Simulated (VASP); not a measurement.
# Be3CdSe4 (C2/m) in VASP: single point with PBEsol

Aim: the single point of Be3CdSe4 with PBEsol.

All numbers are computed with VASP 6.6.1; they aren't measurements. Logs are shortened: lines on timing, memory, paths and dates and some standing lists are left out, and cuts for length are marked.

**1. The cell of the first run**

The structure is monoclinic, space group C2/m (No. 12). The conventional cell has a = 11.953 Å, b = 3.505 Å, c = 6.824 Å, α = 90.00°, β = 97.27°, γ = 90.00°. Be (site symmetry 2/m) has 6 Se at 2.29 to 2.64 Å within 3.0 Å. Be (site symmetry m) has 5 Se at 2.28 to 2.42 Å and 2 Be at 3.00 Å within 3.0 Å. Cd (site symmetry 2/m) has 6 Se at 2.75 to 2.79 Å and 2 Cd at 3.51 Å within 3.6 Å. Se (site symmetry m) has 3 Be at 2.29 to 2.38 Å and 2 Cd at 2.79 Å within 3.0 Å. Se (site symmetry m) has 5 Be at 2.28 to 2.64 Å and 1 Cd at 2.75 Å within 3.0 Å.

**2. Single point, PBEsol**

INCAR

```
SYSTEM = Be3CdSe4
  ALGO = Normal
  EDIFF = 1E-6
  ENCUT = 600
  GGA = PS
  GGA_COMPAT = .False.
  ISIF = 2
  ISMEAR = -1
  LASPH = .True.
  LCHARG = .False.
  LREAL = .False.
  LWAVE = .False.
  NBANDS = 31
  NELM = 120
  PREC = Accurate
  SIGMA = 0.03
```

KPOINTS

```
k-points
0
Gamma
  6 6 4
  0 0 0
```

POSCAR

```
Be3CdSe4
1.0
    5.9757009082     -1.7526277316      0.0973008798
    5.9757009082      1.7526277316      0.0973008798
   -0.9732422872      0.0000000000      6.7546501565
Be Cd Se
3 1 4
Direct
    0.5000000000      0.5000000000      0.5000000000
    0.7705333186      0.7705333186      0.3301549596
    0.2294666814      0.2294666814      0.6698450404
    0.0000000000      0.0000000000      0.0000000000
    0.3792077537      0.3792077537      0.2110401169
    0.6207922463      0.6207922463      0.7889598831
    0.1343310701      0.1343310701      0.3590469816
    0.8656689299      0.8656689299      0.6409530184
```

Potentials or basis: VASP PAW PBE potentials, release 64 (Be, Cd, Se).

Run with:

```
$ cat potpaw_PBE.64/Be/POTCAR potpaw_PBE.64/Cd/POTCAR potpaw_PBE.64/Se/POTCAR > POTCAR
$ mpirun -np 1 vasp_std > vasp.out
```

OUTCAR:

```text
SYSTEM = Be3CdSe4
   EDIFF = 1E-6
   ENCUT = 600
   GGA = PS
   ISIF = 2
   ISMEAR = -1
   LASPH = .True.
   LREAL = .False.
   NELM = 120
   PREC = Accurate

 ion  position               nearest neighbor table
   1  0.500  0.500  0.500-   5 2.29   6 2.29
   2  0.771  0.771  0.330-   8 2.28   5 2.38   5 2.38   7 2.42   7 2.42
   3  0.229  0.229  0.670-   7 2.28   6 2.38   6 2.38   8 2.42   8 2.42
   4  0.000  0.000  0.000-   7 2.75   8 2.75   6 2.79   6 2.79   5 2.79   5 2.79
   5  0.379  0.379  0.211-   1 2.29   2 2.38   2 2.38   4 2.79   4 2.79
   6  0.621  0.621  0.789-   1 2.29   3 2.38   3 2.38   4 2.79   4 2.79
   7  0.134  0.134  0.359-   3 2.28   2 2.42   2 2.42   4 2.75
   8  0.866  0.866  0.641-   2 2.28   3 2.42   3 2.42   4 2.75

  LATTYP: Found a base centered monoclinic cell.
 ALAT       =    11.9529860379
 B/A-ratio  =     0.2932535395
 C/A-ratio  =     0.5709372254
 COS(beta)  =    -0.1264789520

  Lattice vectors:

 A1 = (   5.9757009082,  -1.7526277316,   0.0973008798)
 A2 = (   5.9757009082,   1.7526277316,   0.0973008798)
 A3 = (  -0.9732422872,   0.0000000000,   6.7546501565)

Analysis of symmetry for initial positions (statically):
=====================================================================
 Subroutine PRICEL returns:
 Original cell was already a primitive cell.

 Routine SETGRP: Setting up the symmetry group for a
 base centered monoclinic supercell.

 Subroutine GETGRP returns: Found  4 space group operations
 (whereof  4 operations were pure point group operations)
 out of a pool of  4 trial point group operations.

The static configuration has the point symmetry C_2h.

Analysis of symmetry for dynamics (positions and initial velocities):
=====================================================================
 Subroutine PRICEL returns:
 Original cell was already a primitive cell.

 Routine SETGRP: Setting up the symmetry group for a
 base centered monoclinic supercell.

 Subroutine GETGRP returns: Found  4 space group operations
 (whereof  4 operations were pure point group operations)
 out of a pool of  4 trial point group operations.

The dynamic configuration has the point symmetry C_2h.

 Subroutine INISYM returns: Found  4 space group operations
 (whereof  4 operations are pure point group operations),
 and found     1 'primitive' translations

----------------------------------------------------------------------------------------

[... 104 lines left out ...]
   EDIFF  = 0.1E-05   stopping-criterion for ELM
   LREAL  =      F    real-space projection
   EDIFFG = 0.1E-04   stopping-criterion for IOM
   NSW    =      0    number of steps for IOM
   IBRION =     -1    ionic relax: 0-MD 1-quasi-New 2-CG
   NFREE  =      0    steps in history (QN), initial steepest desc. (CG)
   ISIF   =      2    stress and relaxation
   ISYM   =      2    0-nonsym 1-usesym 2-fastsym
   POTIM  = 0.5000    time-step for ionic-motion
   TEBEG  =    0.0;   TEEND  =   0.0 temperature during run
   PSTRESS=    0.0 pullay stress
   NELECT =      42.0000    total number of electrons
   NUPDOWN=      -1.0000    fix difference up-down
   EMIN   =  10.00;   EMAX   =-10.00  energy-range for DOS
   EFERMI =   0.00;   METHOD = LEGACY
   ISMEAR =    -1;   SIGMA  =   0.03  broadening in eV -4-tet -1-fermi 0-gaus
   EFERMI_NEDOS =   21; number of points for ismear=-14 and -15
   IALGO  =     38    algorithm
   IMIX   =      4    mixing-type and parameters
     AMIX     =   0.40;   BMIX     =  1.00
     AMIX_MAG =   1.60;   BMIX_MAG =  1.00
  volume/ion in A,a.u.               =      17.73       119.63
  Fermi-wavevector in a.u.,A,eV,Ry     =   1.091226  2.062119 16.201481  1.190775
  Thomas-Fermi vector in A             =   2.227467
   LORBIT       =      0    0 simple, 1 ext, 2 COOP (PROOUT), +10 PAW based schemes
   GGA     = PS    functional components
   LHFCALC =     F    Hartree Fock is set to
   AEXX    =    0.0000 exact exchange contribution
   IVDW    =     0    specifies the selected vdW correction
   LEPSILON=     F    determine dielectric tensor
   LRPA    =     F    only Hartree local field effects (RPA)
 non-spin polarized calculation
  energy-cutoff  :      600.00
  volume of cell :      141.82
 maximum number of plane-waves:      4753
 NGX is ok and might be reduce to    50

 number of electron      41.9999996 magnetization

 Free energy of the ion-electron system (eV)
  ---------------------------------------------------
  ext. energy  EPLUGINS =         0.00000000
  ---------------------------------------------------
  free energy    TOTEN  =       -31.34741497 eV

  energy without entropy =      -31.34518665  energy(sigma->0) =      -31.34630081

 E-fermi :   4.3431     XC(G=0): -10.0627

 val. band max:        4.3026494204   @ k =   0.5000   0.5000   0.2500
 cond. band min:       4.3535786897   @ k =  -0.3333   0.1667   0.5000
 fundamental gap:      0.0509292694
 Fermi energy:         4.3431465896

 k-point     1 :       0.0000    0.0000    0.0000
  band No.  band energies     occupation
      1     -10.5223      2.00000
      2      -9.1563      2.00000
      3      -8.8394      2.00000
      4      -8.4822      2.00000
      5      -4.7164      2.00000
      6      -4.5896      2.00000
[... 805 lines left out ...]
     30      10.1452      0.00000
     31      10.9019      0.00000

 [... further k-points ...]
[... 5 lines left out ...]
  --------------------------------------------------------------------------------------
  -------------------------------------------------------------------------------------
  Total        0.2683318      0.2101574      0.3385775      0.0000000      0.0000000      0.0185321
  in kB        3.0314730      2.3742485      3.8250716      0.0000000      0.0000000      0.2093658
  external PRESSURE =       3.0769310 kB  Pullay stress =       0.0000000 kB

 VOLUME and BASIS-vectors are now :
 -----------------------------------------------------------------------------
  energy-cutoff  :      600.00
  volume of cell :      141.82
      direct lattice vectors                 reciprocal lattice vectors
     5.975700908 -1.752627732  0.097300880     0.083476349 -0.285285912  0.012027672
     5.975700908  1.752627732  0.097300880     0.083476349  0.285285912  0.012027672
    -0.973242287  0.000000000  6.754650157    -0.002404957  0.000000000  0.147699640

 POSITION                                       TOTAL-FORCE (eV/Angst)
 -----------------------------------------------------------------------------------
      5.48908      0.00000      3.47463         0.000000      0.000000      0.000000
      8.88763      0.00000      2.38003        -0.007390      0.000000     -0.013172
      2.09053      0.00000      4.56922         0.007390      0.000000      0.013172
      0.00000      0.00000      0.00000        -0.000000      0.000000      0.000000
      4.32667      0.00000      1.49930        -0.026400      0.000000      0.004424
      6.65149      0.00000      5.44996         0.026400      0.000000     -0.004424
      1.25600      0.00000      2.45138        -0.010395      0.000000      0.006593
      9.72215      0.00000      4.49787         0.010395      0.000000     -0.006593
 -----------------------------------------------------------------------------------
    total drift:                                0.000000      0.000000     -0.000000

  FREE ENERGIE OF THE ION-ELECTRON SYSTEM (eV)
  ---------------------------------------------------
  free  energy   TOTEN  =       -31.3474149707 eV

  energy  without entropy=      -31.3451866487  energy(sigma->0) =      -31.34630081
```

Wall time 8.3 min (1 thread of Oxide Virtual Turin-like, shared host); peak memory 0.48 GiB.

What came out:

```yaml
Free_energy: -31.3474 eV
Pressure: 0.3 GPa
Largest_force: 0.027 eV/Å
Band_gap_on_the_k_mesh: zero (bands 21 and 22 overlap by 0.05 eV)
```

Forces on the atoms (eV/Å):
```
Be   0.000  0.000  0.000
Be  -0.007  0.000 -0.013
Be   0.007  0.000  0.013
Cd   0.000  0.000  0.000
Se  -0.026  0.000  0.004
Se   0.026  0.000 -0.004
Se  -0.010  0.000  0.007
Se   0.010  0.000 -0.007
```

Caveat: semilocal functionals underestimate gaps, and a narrow one can read as zero; the PAW data sets were made with another functional, which shifts forces and pressure a little.

The gap in the log of VASP goes by the Fermi energy; the results here count the filled bands.